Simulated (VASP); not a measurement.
# Ge (Fd-3m) in VASP: vibrations by perturbation theory with PBE

Aim: the vibrations by perturbation theory of Ge with PBE.

All numbers are computed with VASP 6.6.1; they aren't measurements. Logs are shortened: lines on timing, memory, paths and dates and some standing lists are left out, and cuts for length are marked.

### 1 The cell of the first run

Symmetry: Fd-3m, No. 227, cubic system. The conventional cell has a = 5.763 Å, b = 5.763 Å, c = 5.763 Å, α = 90.00°, β = 90.00°, γ = 90.00°. Within 3.3 Å of Ge (site symmetry -43m) lie 4 Ge at 2.50 Å.

### 2 Vibrations by perturbation theory, PBE

Contents of INCAR:

```
  PREC = Accurate
  ENCUT = 500
  EDIFF = 1E-8
  ISMEAR = -1
  SIGMA = 0.1
  LREAL = F
  LASPH = T
  NELM = 120
  ALGO = Normal
  ISIF = 2
  LWAVE = F
  LCHARG = F
  GGA = PE
  IBRION = 8
  NSW = 1
  GGA_COMPAT = F
```

Contents of KPOINTS:

```
Automatic mesh
0
Gamma
  4 4 4
```

Contents of POSCAR:

```
Ge
1.0
    0.0000000000      2.8813900000      2.8813900000
    2.8813900000      0.0000000000      2.8813900000
    2.8813900000      2.8813900000      0.0000000000
Ge
2
Direct
    0.0000000000      0.0000000000      0.0000000000
    0.2500000000      0.2500000000      0.2500000000
```

Potentials or basis: VASP PAW PBE potentials, release 64 (Ge_d).

On the command line:

```
$ cat potpaw_PBE.64/Ge_d/POTCAR > POTCAR
$ mpirun -np 1 vasp_std > vasp.out
```

OUTCAR:

```text
PREC = Accurate
   ENCUT = 500
   EDIFF = 1E-8
   ISMEAR = -1
   LREAL = F
   LASPH = T
   NELM = 120
   ISIF = 2
   GGA = PE
   IBRION = 8
   NSW = 1

 ion  position               nearest neighbor table
   1  0.000  0.000  0.000-   2 2.50   2 2.50   2 2.50   2 2.50
   2  0.250  0.250  0.250-   1 2.50   1 2.50   1 2.50   1 2.50

  LATTYP: Found a face centered cubic cell.
 ALAT       =     5.7627800000

  Lattice vectors:

 A1 = (   0.0000000000,   2.8813900000,   2.8813900000)
 A2 = (   2.8813900000,   0.0000000000,   2.8813900000)
 A3 = (   2.8813900000,   2.8813900000,   0.0000000000)

Analysis of symmetry for initial positions (statically):
=====================================================================
 Subroutine PRICEL returns:
 Original cell was already a primitive cell.

 Routine SETGRP: Setting up the symmetry group for a
 face centered cubic supercell.

 Subroutine GETGRP returns: Found 48 space group operations
 (whereof 24 operations were pure point group operations)
 out of a pool of 48 trial point group operations.

The static configuration has the point symmetry T_d .
 The point group associated with its full space group is O_h .

Analysis of symmetry for dynamics (positions and initial velocities):
=====================================================================
 Subroutine PRICEL returns:
 Original cell was already a primitive cell.

 Routine SETGRP: Setting up the symmetry group for a
 face centered cubic supercell.

 Subroutine GETGRP returns: Found 48 space group operations
 (whereof 24 operations were pure point group operations)
 out of a pool of 48 trial point group operations.

The dynamic configuration has the point symmetry T_d .
 The point group associated with its full space group is O_h .

 Subroutine INISYM returns: Found 48 space group operations
 (whereof 24 operations are pure point group operations),
 and found     1 'primitive' translations

----------------------------------------------------------------------------------------

                                     Primitive cell

  volume of cell :      47.8450

  direct lattice vectors                    reciprocal lattice vectors
     0.000000000  2.881390000  2.881390000    -0.173527360  0.173527360  0.173527360
     2.881390000  0.000000000  2.881390000     0.173527360 -0.173527360  0.173527360
     2.881390000  2.881390000  0.000000000     0.173527360  0.173527360 -0.173527360

  length of vectors
     4.074900816  4.074900816  4.074900816     0.300558204  0.300558204  0.300558204

  position of ions in fractional coordinates (direct lattice)
     0.000000000  0.000000000  0.000000000
     0.250000000  0.250000000  0.250000000

  ion indices of the primitive-cell ions
   primitive index   ion index
                 1           1
                 2           2

----------------------------------------------------------------------------------------

 KPOINTS: Automatic mesh

Automatic generation of k-mesh.
 Grid dimensions read from file:
 generate k-points for:    4    4    4

 Generating k-lattice:

  Cartesian coordinates                     Fractional coordinates (reciprocal lattice)
    -0.043381840  0.043381840  0.043381840     0.250000000  0.000000000  0.000000000
     0.043381840 -0.043381840  0.043381840     0.000000000  0.250000000  0.000000000
     0.043381840  0.043381840 -0.043381840     0.000000000  0.000000000  0.250000000

  Length of vectors
     0.075139551  0.075139551  0.075139551

  Shift w.r.t. Gamma in fractional coordinates (k-lattice)
     0.000000000  0.000000000  0.000000000

 Subroutine IBZKPT returns following result:
 ===========================================

 Found      8 irreducible k-points:

 Following reciprocal coordinates:
            Coordinates               Weight
  0.000000  0.000000  0.000000      1.000000
  0.250000  0.000000  0.000000      8.000000
  0.500000  0.000000  0.000000      4.000000
  0.250000  0.250000  0.000000      6.000000
  0.500000  0.250000  0.000000     24.000000
 -0.250000  0.250000  0.000000     12.000000
  0.500000  0.500000  0.000000      3.000000
 -0.250000  0.500000  0.250000      6.000000
   k-points           NKPTS =      8   k-points in BZ     NKDIM =      8   number of bands    NBANDS=     18
   number of dos      NEDOS =    301   number of ions     NIONS =      2
   total plane-waves  NPLWV =  27000
   dimension x,y,z NGX =    30 NGY =   30 NGZ =   30
   dimension x,y,z NGXF=    60 NGYF=   60 NGZF=   60
   ions per type =               2
   NGX,Y,Z   is equivalent  to a cutoff of  12.24, 12.24, 12.24 a.u.
   NGXF,Y,Z  is equivalent  to a cutoff of  24.48, 24.48, 24.48 a.u.
 SYSTEM =  unknown system
   PREC   = accura    normal or accurate (medium, high low for compatibility)
   ISTART =      0    job   : 0-new  1-cont  2-samecut
   ICHARG =      2    charge: 1-file 2-atom 10-const
   ISPIN  =      1    spin polarized calculation?
   LNONCOLLINEAR =      F non collinear calculations
   LSORBIT =      F    spin-orbit coupling
   LASPH  =      T    aspherical Exc in radial PAW
   ENCUT  =  500.0 eV  36.75 Ry    6.06 a.u.   7.43  7.43  7.43*2*pi/ulx,y,z
   NELM   =    120;   NELMIN=  2; NELMDL= -5     # of ELM steps
   EDIFF  = 0.1E-07   stopping-criterion for ELM
   LREAL  =      F    real-space projection
   EDIFFG = 0.1E-06   stopping-criterion for IOM
   NSW    =      1    number of steps for IOM
   IBRION =      8    ionic relax: 0-MD 1-quasi-New 2-CG
   NFREE  =      0    steps in history (QN), initial steepest desc. (CG)
   ISIF   =      2    stress and relaxation
   ISYM   =      2    0-nonsym 1-usesym 2-fastsym
   POTIM  = 0.5000    time-step for ionic-motion
   TEBEG  =    0.0;   TEEND  =   0.0 temperature during run
   PSTRESS=    0.0 pullay stress
   NELECT =      28.0000    total number of electrons
   NUPDOWN=      -1.0000    fix difference up-down
   EMIN   =  10.00;   EMAX   =-10.00  energy-range for DOS
   EFERMI =   0.00;   METHOD = LEGACY
   ISMEAR =    -1;   SIGMA  =   0.10  broadening in eV -4-tet -1-fermi 0-gaus
   EFERMI_NEDOS =   21; number of points for ismear=-14 and -15
   IALGO  =     38    algorithm
   IMIX   =      4    mixing-type and parameters
     AMIX     =   0.40;   BMIX     =  1.00
     AMIX_MAG =   1.60;   BMIX_MAG =  1.00
  volume/ion in A,a.u.               =      23.92       161.44
  Fermi-wavevector in a.u.,A,eV,Ry     =   1.369353  2.587702 25.512666  1.875128
  Thomas-Fermi vector in A             =   2.495236
   LORBIT       =      0    0 simple, 1 ext, 2 COOP (PROOUT), +10 PAW based schemes
   GGA     = PE    functional components
   LHFCALC =     F    Hartree Fock is set to
   AEXX    =    0.0000 exact exchange contribution
   IVDW    =     0    specifies the selected vdW correction
   LEPSILON=     F    determine dielectric tensor
   LRPA    =     F    only Hartree local field effects (RPA)
 non-spin polarized calculation
  energy-cutoff  :      500.00
  volume of cell :       47.84
 maximum number of plane-waves:      1243
 NGX is ok and might be reduce to    30

--------------------------------------- Ionic step        1  -------------------------------------------

 number of electron      27.9999979 magnetization

 Free energy of the ion-electron system (eV)
  ---------------------------------------------------
  ext. energy  EPLUGINS =         0.00000000
  ---------------------------------------------------
  free energy    TOTEN  =        -8.80089252 eV

  energy without entropy =       -8.78664001  energy(sigma->0) =       -8.79376627

 E-fermi :   4.4284     XC(G=0):  -9.6350

 val. band max:        4.0552648498   @ k =   0.0000   0.0000   0.0000
 cond. band min:       4.5084248748   @ k =   0.0000   0.0000   0.0000
 fundamental gap:      0.4531600250
 Fermi energy:         4.4283732944

 k-point     1 :       0.0000    0.0000    0.0000
  band No.  band energies     occupation
      1     -20.2124      2.00000
      2     -20.2124      2.00000
      3     -20.2124      2.00000
      4     -20.1809      2.00000
      5     -20.1809      2.00000
      6     -19.9978      2.00000
[... 10 lines left out ...]
     17       7.0228      0.00000
     18       7.0228      0.00000
[... 130 lines left out ...]
      2     -20.2539      2.00000
      3     -20.1304      2.00000
      4     -20.1304      2.00000
      5     -20.0889      2.00000
      6     -20.0889      2.00000
[... 10 lines left out ...]
     17       9.1881      0.00000
     18       9.1881      0.00000

------------------------ aborting loop because EDIFF is reached ----------------------------------------

  FORCE on cell =-STRESS in cart. coord.  units (eV):
  Direction    XX          YY          ZZ          XY          YZ          ZX
  --------------------------------------------------------------------------------------
  -------------------------------------------------------------------------------------
  Total        0.2752248      0.2752248      0.2752248      0.0000000      0.0000000      0.0000000
  in kB        9.2164161      9.2164161      9.2164161      0.0000000      0.0000000      0.0000000
  external PRESSURE =       9.2164161 kB  Pullay stress =       0.0000000 kB

 VOLUME and BASIS-vectors are now :
 -----------------------------------------------------------------------------
  energy-cutoff  :      500.00
  volume of cell :       47.84
      direct lattice vectors                 reciprocal lattice vectors
     0.000000000  2.881390000  2.881390000    -0.173527360  0.173527360  0.173527360
     2.881390000  0.000000000  2.881390000     0.173527360 -0.173527360  0.173527360
     2.881390000  2.881390000  0.000000000     0.173527360  0.173527360 -0.173527360

 POSITION                                       TOTAL-FORCE (eV/Angst)
 -----------------------------------------------------------------------------------
      0.00000      0.00000      0.00000        -0.000000     -0.000000     -0.000000
      1.44070      1.44070      1.44070         0.000000      0.000000      0.000000
 -----------------------------------------------------------------------------------
    total drift:                                0.000000      0.000000      0.000000

  FREE ENERGIE OF THE ION-ELECTRON SYSTEM (eV)
  ---------------------------------------------------
  free  energy   TOTEN  =        -8.8008925161 eV

  energy  without entropy=       -8.7866400148  energy(sigma->0) =       -8.79376627

[... ionic steps 2 to 3 ...]

--------------------------------------- Ionic step        4  -------------------------------------------

 Free energy of the ion-electron system (eV)
  ---------------------------------------------------
  ---------------------------------------------------
  free energy    TOTEN  =        -0.19387415 eV

  energy without entropy =       -0.19387415

------------------------ aborting loop because EDIFF is reached ----------------------------------------

 INTERNAL STRAIN TENSOR  FOR ION    1  DIRECTION 1   (eV/Angst):
 -----------------------------------------------------------------------------
    -0.01692  0.00000  0.00000
     0.00000  0.00979  8.46725
     0.00000  8.46725  0.00979

 INTERNAL STRAIN TENSOR FOR ION    2 for displacements in x,y,z  (eV/Angst):
          X           Y           Z          XY          YZ          ZX
  --------------------------------------------------------------------------------
  x     0.00000    -0.00000    -0.00000    -0.00000    -8.46725     0.00000
  y     0.00000    -0.00000     0.00000    -0.00000    -0.00000    -8.46725
  z    -0.00000    -0.00000     0.00000    -8.46725     0.00000    -0.00000

 SECOND DERIVATIVES (NOT SYMMETRIZED)
 ------------------------------------
               1X          1Y          1Z          2X          2Y          2Z
  1X    -7.827322    0.000000    0.000000    7.827322    0.000000    0.000000
  1Y     0.000000   -7.827322    0.000000    0.000000    7.827322    0.000000
  1Z     0.000000    0.000000   -7.827322    0.000000    0.000000    7.827322
  2X     7.827322    0.000000    0.000000   -7.827322    0.000000    0.000000
  2Y     0.000000    7.827322    0.000000    0.000000   -7.827322    0.000000
  2Z     0.000000    0.000000    7.827322    0.000000    0.000000   -7.827322

 Eigenvectors and eigenvalues of the dynamical matrix
 ----------------------------------------------------

   1 f  =    7.258955 THz    45.609358 2PiTHz  242.132669 cm-1    30.020611 meV
             X         Y         Z           dx          dy          dz
      0.000000  0.000000  0.000000     0.000000   -0.707107    0.000000
      1.440695  1.440695  1.440695     0.000000    0.707107    0.000000

   2 f  =    7.258955 THz    45.609358 2PiTHz  242.132669 cm-1    30.020611 meV
             X         Y         Z           dx          dy          dz
      0.000000  0.000000  0.000000    -0.707107    0.000000    0.000000
      1.440695  1.440695  1.440695     0.707107    0.000000    0.000000
[... 11 lines left out ...]
   5 f  =    0.000000 THz     0.000000 2PiTHz    0.000000 cm-1     0.000000 meV
             X         Y         Z           dx          dy          dz
      0.000000  0.000000  0.000000     0.000000    0.707107    0.000000
      1.440695  1.440695  1.440695     0.000000    0.707107    0.000000

   6 f  =    0.000000 THz     0.000000 2PiTHz    0.000000 cm-1     0.000000 meV
             X         Y         Z           dx          dy          dz
      0.000000  0.000000  0.000000     0.000000    0.000000    0.707107
      1.440695  1.440695  1.440695     0.000000    0.000000    0.707107

--------------------------------------------------------------------------------------------------------

 ELASTIC MODULI CONTR FROM IONIC RELAXATION (kBar)
 Direction    XX          YY          ZZ          XY          YZ          ZX
 --------------------------------------------------------------------------------
 XX          -0.0000      0.0000      0.0000     -0.0000      0.0000      0.0000
 YY           0.0000     -0.0000      0.0000     -0.0000     -0.0000     -0.0000
 ZZ           0.0000      0.0000     -0.0000      0.0000     -0.0000      0.0000
 XY          -0.0000     -0.0000      0.0000   -306.7227     -0.0000     -0.0000
 YZ           0.0000     -0.0000     -0.0000     -0.0000   -306.7227     -0.0000
 ZX           0.0000     -0.0000      0.0000     -0.0000     -0.0000   -306.7227
 --------------------------------------------------------------------------------
```

It took 58 s on 1 thread of Intel Xeon 8481C, shared host; peak memory 0.19 GiB.

Results:

```
Highest phonon frequency at Γ : 242 cm⁻¹
```

Phonon frequencies in cm⁻¹ (negative: imaginary):
| q point | frequencies |
| --- | --- |
| (0.000, 0.000, 0.000) | 0 0 0 242 242 242 |

Caveat: the k points lie up to 0.47 Å⁻¹ apart.
